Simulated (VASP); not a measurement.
Crystal: N.

```
N
1.0
     4.08406    0.00000    0.00000
     0.00000    4.08406    0.00000
     0.00000    0.00000    5.34591
N
4
Direct
  0.40428 0.59572 0.50000
  0.09572 0.09572 0.00000
  0.59572 0.40428 0.50000
  0.90428 0.90428 0.00000
```

- Program: VASP 6.6.1
- Task: relaxation of cell and atoms
- Functional: r2SCAN
- Dispersion: rVV10
- Potentials or basis: VASP PAW PBE potentials, release 64 (N)
- Cutoff: 600 eV
- k mesh: 7 × 7 × 5
- Occupations: fermi-dirac, width 0.05 eV
- Spin: no spin polarisation

At the start: pressure -0.2 GPa; volume 22.29 Å³/atom.

**Question.** Where does the relaxation end?

**Answer.** Over 11 steps the energy falls by 4.1 meV/atom and the volume is 19.30 Å³/atom (-13.4 %); space group P4_2/mnm (No. 136, to 0.1 Å) before and after.

The path:
```csv
step,energy change (eV),largest force (eV/Å),pressure (GPa),volume (Å³)
1,0.0000,0.1033,-0.24,89.17
2,0.0089,1.2316,-2.01,88.74
3,-0.0002,0.0557,-0.46,89.12
4,-0.0013,0.0594,-0.45,88.65
5,-0.0044,0.0638,-0.43,87.26
6,-0.0097,0.0542,-0.35,84.52
7,-0.0160,0.0380,-0.03,79.22
8,-0.0163,0.0837,0.15,77.24
9,0.0197,2.2755,-3.44,75.61
10,-0.0164,0.0321,0.08,77.20
11,-0.0164,0.0091,0.04,77.18
```

Final structure:
```
N
1.0
     3.89729    0.00000    0.00000
     0.00000    3.89729    0.00000
     0.00000    0.00000    5.08142
N
4
Direct
  0.39967 0.60033 0.50000
  0.10033 0.10033 0.00000
  0.60033 0.39967 0.50000
  0.89967 0.89967 0.00000
```

Caveat: the standard files for N, O and F lose accuracy on very short bonds; the PAW data sets were made with another functional, which shifts forces and pressure a little.

Time and hardware: the VASP run behind this (4 atoms in its input) needed 18 min on one MPI rank of Intel Xeon 6975P-C (Granite Rapids). The command was `mpirun -np 1 vasp_std > vasp.out`. The host was shared with other jobs.
